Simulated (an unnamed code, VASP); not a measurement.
## Ge: VASP beside the unnamed code

Contents of INCAR:

```
ALGO     = Normal         # electronic algorithm
EDIFF    = 1E-6           # SCF threshold, eV
ENCUT    = 520            # plane-wave cutoff, eV
GGA      = CA             # functional
ISIF     = 2              # what is computed and relaxed
ISMEAR   = 0              # smearing method
LASPH    = True           # aspherical terms in the spheres
LCHARG   = False          # write CHGCAR
LREAL    = False          # projectors in reciprocal space
LWAVE    = False          # write WAVECAR
NBANDS   = 21             # bands
NELM     = 100            # most SCF steps
PREC     = Accurate       # precision mode
SIGMA    = 0.15           # smearing width, eV
```

File KPOINTS:

```
k-points
0
Gamma
  14 14 14
```

POSCAR

```
Ge
1.0
   -2.3964421812      2.5751326368      1.3490186929
    2.4651482443     -2.5898194720      1.5021167695
    2.5315959788      2.7249732696     -1.3759817348
Ge
2
Direct
    0.2501471658      0.7515947243      0.4954039112
    0.4998528342      0.4984052757      0.0045960888
```

Input for the unnamed code:

```yaml
crystal:
  lattice:
    - [-2.3964421812, 2.5751326368, 1.3490186929]
    - [2.4651482443, -2.589819472, 1.5021167695]
    - [2.5315959788, 2.7249732696, -1.3759817348]
  atoms:
    - { symbol: Ge, position: [0.2501471658, 0.7515947243, 0.4954039112] }
    - { symbol: Ge, position: [0.4998528342, 0.4984052757, 0.0045960888] }
basis:
  ecutwfc: 420
kpoints:
  mp_grid: { grid: [14, 14, 14] }
hamiltonian:
  xc: lda
scf:
  occupations: { method: gaussian, width: 0.15 }
output:
  forces: true
  stress: true
  eigenvalues: true
  write_density: true
  write_potential: true
  elf: true
  volumetric_format: npy
```

Change from the starting cell: all atoms moved at random, sigma 0.02 Å a component, cell strained at random, sigma 0.03.

Alike in both runs: task single point; functional LDA; k mesh 14 × 14 × 14; occupations gaussian, width 0.15 eV; no spin polarisation.

```csv
,VASP,unnamed code
version,VASP 6.6.1,unnamed code
potentials or method,"VASP PAW LDA potentials, release 64 (Ge_d)","scalar-relativistic, plane waves, PAW"
plane-wave cutoff (eV),520,420
valence electrons in the cell,28,28
```

|  | VASP | unnamed code | unnamed code less VASP |
| --- | --- | --- | --- |
| gap on the k mesh at the Fermi level (eV) | none | none | - |
| pressure (GPa) | -3.0 | -3.1 | -0.03 |
| traceless stress, the component that is largest in VASP (GPa) | 4.87 | 4.82 | -0.044 |
| rms of the force components (eV/Å) | 0.167 | 0.166 | -0.0013 |

LDA's correlation is that of Perdew and Zunger in VASP and of Perdew and Wang (1992) in the unnamed code. Atom by atom the forces differ by 0.001 eV/Å (rms over components). A gap of «none» marks a metal or a gap that the smearing closes.

Cost of the runs:

- unnamed code: 34 s of wall time on 2 threads of an Arm Neoverse V1, started by `dft run input.yaml --threads 2 --pin off --max-ram 5120MiB --backend cpu --events-out ev --progress --plain --runs-dir out`.

Each time is that of a single run on a shared host, so it is rough. A run may also have computed things that aren't shown. The unnamed code was a development build. These times show the scale of the cost.
